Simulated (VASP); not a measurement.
Here is a VASP 6.6.1 calculation.

Contents of INCAR:

```
  ALGO = Normal
  EDIFF = 1E-6
  EDIFFG = -0.005
  ENCUT = 600
  GGA = PE
  IBRION = 2
  ISIF = 3
  ISMEAR = -1
  LASPH = T
  LCHARG = F
  LREAL = F
  LWAVE = F
  NELM = 100
  NSW = 32
  PREC = Accurate
  PSTRESS = 970.0
  SIGMA = 0.08
```

File KPOINTS:

```
k-points
0
Gamma
  9 9 12
```

POSCAR

```
W
1.0
    4.3282623431      0.0000000000      0.0000000000
   -2.1641311715      3.7483851434      0.0000000000
    0.0000000000      0.0000000000      2.4458176350
W
3
Direct
    0.0000000000      0.0000000000      0.0000000000
    0.3333333333      0.6666666667      0.5000000000
    0.6666666667      0.3333333333      0.5000000000
```

Potentials or basis: VASP PAW PBE potentials, release 64 (W_sv).

Launch:

```console
$ cat potpaw_PBE.64/W_sv/POTCAR > POTCAR
$ mpirun -np 1 vasp_std > vasp.out
```

(1) What does it give for the relaxed volume?

(2) Predict the space group after relaxing (to 0.1 Å).

(3) Predict the relaxed cell.

(4) What does it give for the band gap on the k mesh?

## Answers

(1) 13.28 Å³/atom.

(2) P6/mmm (No. 191).

(3) a = 4.333 Å, b = 4.333 Å, c = 2.451 Å, α = 90.00°, β = 90.00°, γ = 120.00°.

(4) zero (bands 21 and 22 overlap by 1.39 eV).

Caveat: the cell is relaxed towards a set pressure, so the run minimises the enthalpy, not the energy; spin-orbit coupling is left out, which moves the levels of the heavy elements.

Time and hardware: the PBE cell relaxation behind this (3 atoms in its input) took 3 min of wall time on one MPI rank of Intel Xeon Platinum 8488C (Sapphire Rapids). The host was shared with other jobs, which can slow a run.
